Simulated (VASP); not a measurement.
Here is a VASP 6.6.1 calculation.

The input INCAR:

```
SYSTEM = AlP3
  PREC = Accurate
  ENCUT = 500
  EDIFF = 1E-6
  ISMEAR = 0
  SIGMA = 0.1
  LREAL = .False.
  LASPH = .True.
  NELM = 120
  ALGO = Normal
  ISIF = 2
  LWAVE = .False.
  LCHARG = .True.
  GGA = PE
  LELF = .True.
  LVHAR = .True.
  NBANDS = 17
  GGA_COMPAT = .False.
```

File KPOINTS:

```
regular mesh
0
Gamma
  4 4 4
  0 0 0
```

Contents of POSCAR:

```
AlP3
1.0
    4.3846042464      0.0000000000      0.0000000000
    0.0000000000      4.3846042464      0.0000000000
    0.0000000000      0.0000000000      4.3846042464
Al P
1 3
Direct
    0.0000000000      0.0000000000      0.0000000000
    0.5000000000      0.0000000000      0.0000000000
    0.0000000000      0.5000000000      0.0000000000
    0.0000000000      0.0000000000      0.5000000000
```

Potentials or basis: VASP PAW PBE potentials, release 64 (Al, P).

Launch:

```bash
$ cat potpaw_PBE.64/Al/POTCAR potpaw_PBE.64/P/POTCAR > POTCAR
$ mpirun -np 1 vasp_std > vasp.out
```

(1) Predict the pressure.

(2) Predict the band gap on the k mesh.

Answers

(1) 12.5 GPa.

(2) zero (bands 9 and 10 overlap by 1.21 eV).

Caveat: the cell stands under pressure.

Run time: the PBE single point behind this (4 atoms in its input) took 13 s (wall time) on one MPI rank of Intel Xeon (Emerald Rapids). The host was shared with other jobs.
